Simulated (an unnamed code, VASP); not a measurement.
**HfN in VASP and in the unnamed code**

Contents of INCAR:

```
SYSTEM = HfN
PREC = Accurate ; ENCUT = 520
EDIFF = 1E-6 ; ISMEAR = -1
SIGMA = 0.08 ; LREAL = .FALSE.
LASPH = .TRUE. ; NELM = 60
ALGO = Normal ; ISIF = 2
LWAVE = .FALSE. ; LCHARG = .TRUE.
LDIPOL = .TRUE. ; IDIPOL = 3
DIPOL = 0.5 0.5 0.500 ; GGA = CA
LELF = .TRUE. ; LVHAR = .TRUE.
LVACPOTAV = .TRUE. ; NBANDS = 32
```

The input KPOINTS:

```
regular mesh
0
G
  13 13 1
  0 0 0
```

POSCAR

```
HfN
1.0
    3.1594338975      0.0000000000      0.0000000000
    0.0000000000      3.1594338975      0.0000000000
    0.0000000000      0.0000000000     20.4681000000
Hf N
3 3
Direct
    0.2500000000      0.2500000000      0.3908517579
    0.7500000000      0.7500000000      0.5000000000
    0.2500000000      0.2500000000      0.6091482421
    0.7500000000      0.7500000000      0.3908517579
    0.2500000000      0.2500000000      0.5000000000
    0.7500000000      0.7500000000      0.6091482421
```

Input for the unnamed code:

```yaml
crystal:
  lattice:
    - [3.1594338975, 0.0, 0.0]
    - [0.0, 3.1594338975, 0.0]
    - [0.0, 0.0, 20.4681]
  atoms:
    - { symbol: Hf, position: [0.25, 0.25, 0.3908517579] }
    - { symbol: "N", position: [0.75, 0.75, 0.3908517579] }
    - { symbol: Hf, position: [0.75, 0.75, 0.5] }
    - { symbol: "N", position: [0.25, 0.25, 0.5] }
    - { symbol: Hf, position: [0.25, 0.25, 0.6091482421] }
    - { symbol: "N", position: [0.75, 0.75, 0.6091482421] }
kpoints:
  mp_grid: { grid: [13, 13, 1] }
scf:
  occupations: { method: fermi_dirac, width: 0.08 }
hamiltonian:
  xc: lda
  pseudopotentials: { kind: all_electron, lapw: { basis_error: 0.001 } }
output:
  forces: true
  stress: true
  eigenvalues: true
  populations: true
  dos: { projected: true, de: 0.2, e_range: [-14, 8] }
efield:
  axis: 3
  amplitude: 0
  dipole_correction: true
```

Alike in both runs: task single point; functional LDA; k mesh 13 × 13 × 1; occupations fermi-dirac, width 0.08 eV; no spin polarisation.

|  | VASP | unnamed code |
| --- | --- | --- |
| version | VASP 6.6.1 | unnamed code |
| potentials or method | VASP PAW LDA potentials, release 64 (Hf_pv, N), cutoff 520 eV | all-electron LAPW, scalar-relativistic |

VASP gave:

- rms of the force components (eV/Å): 0.587

**Question.** Estimate the unnamed code's values.

**Answer.** rms of the force components (eV/Å): 0.577.

LDA's correlation is that of Perdew and Zunger in VASP and of Perdew and Wang (1992) in the unnamed code. The unnamed code ran all-electron here, and VASP with PAW potentials. The unnamed code's warnings: vacuum below fermi.

Neither program's run includes spin-orbit coupling.

Run times:

|  | VASP | unnamed code |
| --- | --- | --- |
| wall time | not given | 113 s |
| run on | 1 core | 2 threads |
| processor | Intel Xeon Platinum 8488C (Sapphire Rapids) | Intel Xeon 6975P-C (Granite Rapids) |
| launch command | `mpirun -np 1 vasp_std > vasp.out` | `dft run input.yaml --threads 2 --pin off --max-ram 4096MiB --backend cpu --events-out ev --progress --plain --runs-dir out` |

Each time is that of a single run on a host shared with other jobs, which can slow it. A run may also have computed things that aren't shown. The unnamed code was a development build. These times show the scale of the cost.
